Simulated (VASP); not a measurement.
## PtS2: single point with RPBE+D4

PtS2:

```xyz
3
Lattice="3.5570 0.0000 0.0000 -1.7785 3.0804 0.0000 0.0000 0.0000 4.2979" Properties=species:S:1:pos:R:3 pbc="T T T"
Pt    0.0000    0.0000    0.0000
S     0.0000    2.0536    1.1967
S     1.7785    1.0268    3.1011
```

- Program: VASP 6.6.1
- Task: single point
- Functional: RPBE
- Dispersion: D4
- Potentials or basis: VASP PAW PBE potentials, release 64 (Pt, S)
- Cutoff: 500 eV
- k mesh: 8 × 8 × 6
- Occupations: gaussian, width 0.05 eV
- Spin: no spin polarisation

```
Pressure                   : 2.9 GPa
Largest force              : 0.051 eV/Å
Band gap on the k mesh     : zero (bands 11 and 12 overlap by 0.39 eV)
Dispersion energy per atom : -1.066 eV
```

Forces in eV/Å, atoms in the order of the input:
```
Pt   0.000  0.000  0.000
S    0.000  0.000 -0.051
S    0.000  0.000  0.051
```

Stress tensor (GPa, compression positive):
```
2.84 0.00 0.00
0.00 2.84 0.00
0.00 0.00 3.01
```

Levels at points of the mesh, in eV from the Fermi level:
```csv
k point,band 7,band 8,band 9,band 10,band 11,band 12,band 13,band 14,band 15,band 16
"(0.00, 0.00, 0.00)",-4.35,-2.56,-1.65,-1.65,0.42,0.61,0.61,3.08,5.46,7.23
"(0.50, 0.00, 0.00)",-4.65,-3.84,-3.69,-3.61,-3.15,0.65,2.74,5.78,6.73,6.95
"(0.00, 0.00, 0.50)",-4.49,-3.42,-2.66,-2.66,-1.60,2.56,2.56,5.68,6.51,6.51
"(0.50, 0.00, 0.50)",-3.74,-3.73,-3.32,-3.08,-1.38,0.25,1.82,4.89,5.84,8.26
```

It took 39 s on 1 thread of Intel Xeon 8481C, with other jobs on the host, peak memory 0.19 GiB.

Caveat: the dispersion term is far too large for a dense solid, which distorts pressure and volume; the PAW data sets were made with another functional, which shifts forces and pressure a little; spin-orbit coupling is left out, which moves the levels of the heavy elements.
